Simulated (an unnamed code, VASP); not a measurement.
**Ti6O: VASP beside the unnamed code**

```
Ti O
1.0
     5.05243    0.00000    0.00000
    -2.52621    4.37553    0.00000
     0.00000    0.00000    4.69045
Ti O
6 1
Cartesian
  1.6740 0.0000 1.2171
  -0.8370 1.4497 1.2171
  1.6892 2.9258 1.2171
  3.3632 2.9258 3.4734
  3.3784 0.0000 3.4734
  0.8370 1.4497 3.4734
  0.0000 0.0000 0.0000
```

Alike in both runs: task single point; functional PBEsol; k mesh 12 × 12 × 8; occupations gaussian, width 0.15 eV; no spin polarisation.

|  | VASP | unnamed code |
| --- | --- | --- |
| version | VASP 6.6.1 | unnamed code |
| potentials or method | VASP PAW PBE potentials, release 64 (Ti_sv, O) | scalar-relativistic, plane waves, PAW |
| plane-wave cutoff (eV) | 520 | 420 |
| valence electrons in the cell | 78 | 78 |

VASP gave:

- gap on the k mesh at the Fermi level (eV): none
- pressure (GPa): 0.0
- traceless stress, the component that is largest in VASP (GPa): 0.10
- rms of the force components (eV/Å): 0.015

Task: Estimate the unnamed code's values.

Result: gap on the k mesh at the Fermi level (eV): none; pressure (GPa): 0.0; traceless stress, the component that is largest in VASP (GPa): 0.08; rms of the force components (eV/Å): 0.004.

VASP's potentials were made for PBE, not for PBEsol. Atom by atom the forces differ by 0.019 eV/Å (rms over components). A gap of «none» marks a metal or a gap that the smearing closes.

Run times:

|  | VASP | unnamed code |
| --- | --- | --- |
| wall time | not given | 23 s |
| run on | 1 core | 2 threads |
| processor | AMD EPYC 9R45 (Zen 5) | Arm Neoverse V1 |
| launch command | `mpirun -np 1 vasp_std > vasp.out` | `dft run input.yaml --threads 2 --pin off --max-ram 5120MiB --backend cpu --events-out ev --progress --plain --runs-dir out` |

Each time is that of a single run on a host shared with other jobs, which can slow it. A run may also have computed things that aren't shown. The unnamed code was a development build. These times show the scale of the cost.
